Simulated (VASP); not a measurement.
Mn: single point with LDA

The system is Mn.

```
CELL_PARAMETERS angstrom
2.46603 0.00000 0.00000
-1.23302 2.13565 0.00000
0.00000 0.00000 7.94092
ATOMIC_POSITIONS crystal
Mn 0.00000 0.00000 0.00000
Mn 0.00000 0.00000 0.50000
Mn 0.33333 0.66667 0.25000
Mn 0.66667 0.33333 0.75000
```

This cell differs from its parent crystal: volume scaled by 1.04.

| Item | Value |
| --- | --- |
| Program | VASP 6.6.1 |
| Task | single point |
| Functional | LDA |
| Potentials or basis | VASP PAW LDA potentials, release 64 (Mn_pv) |
| Cutoff | 520 eV |
| k mesh | 17 × 17 × 5 |
| Occupations | fermi-dirac, width 0.1 eV |
| Spin | no spin polarisation |
| Dipole correction | no |
| Further INCAR settings | ALGO = Normal; EDIFF = 1e-06; NBANDS = 34 |

```
Pressure               : -11.6 GPa
Band gap on the k mesh : zero (band 26 reaches 11.94 eV, above the bottom of band 27 at 9.72 eV)
```

Stress tensor (GPa, compression positive):
```
-11.51   0.00   0.00
  0.00 -11.51   0.00
  0.00   0.00 -11.73
```

Levels at points of the mesh, in eV from the Fermi level:
```csv
k point,band 24,band 25,band 26,band 27,band 28,band 29
"(0.00, 0.00, 0.00)",-0.81,-0.81,-0.73,-0.73,0.23,0.23
```

Wall time 72 s on 1 thread of Intel(R) Xeon(R) 6975P-C (Granite Rapids) (shared host), peak memory 0.2 GiB.

Caveat: the run has no spin polarisation. Spin polarisation is off, so any magnetic state and its effect on volume and gap are missing.
